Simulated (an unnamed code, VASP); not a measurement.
MgCdS in VASP and in the unnamed code

```
Mg Cd S
1.0
     4.54652    0.00000    0.00000
     0.00000    4.54652    0.00000
     0.00000    0.00000    4.54935
Mg Cd S
1 1 1
Direct
  0.50000 0.50000 0.50000
  0.00000 0.00000 0.50000
  0.50000 0.50000 0.00000
```

Alike in both runs: task single point; functional PBE; k mesh 8 × 8 × 8; occupations gaussian, width 0.01 eV; no spin polarisation.

```csv
,VASP,unnamed code
version,VASP 6.6.1,unnamed code
potentials or method,"VASP PAW PBE potentials, release 64 (Mg, Cd, S)","scalar-relativistic, plane waves, PAW"
plane-wave cutoff (eV),600,420
valence electrons in the cell,20,36
```

|  | VASP | unnamed code | unnamed code less VASP |
| --- | --- | --- | --- |
| gap on the k mesh at the Fermi level (eV) | 0.06 | 0.06 | -0.001 |
| least direct gap on the mesh (eV) | 0.07 | 0.07 | +0.002 |
| pressure (GPa) | -0.1 | 0.0 | +0.06 |

VASP's potentials hold 20 valence electrons a cell and the unnamed code's 36, so a difference there can come from the potentials and not from the codes.

Run times:

- unnamed code: 39 s of wall time on 1 thread of an Arm Neoverse V2, started by `dft run input.yaml --threads 1 --pin off --max-ram 2560MiB --backend cpu --events-out ev --progress --plain --runs-dir out`.

Each run was timed once on a host shared with other jobs, which can slow it. A time includes anything else that the run computed. The unnamed code was a development build. These times show the scale of the cost.
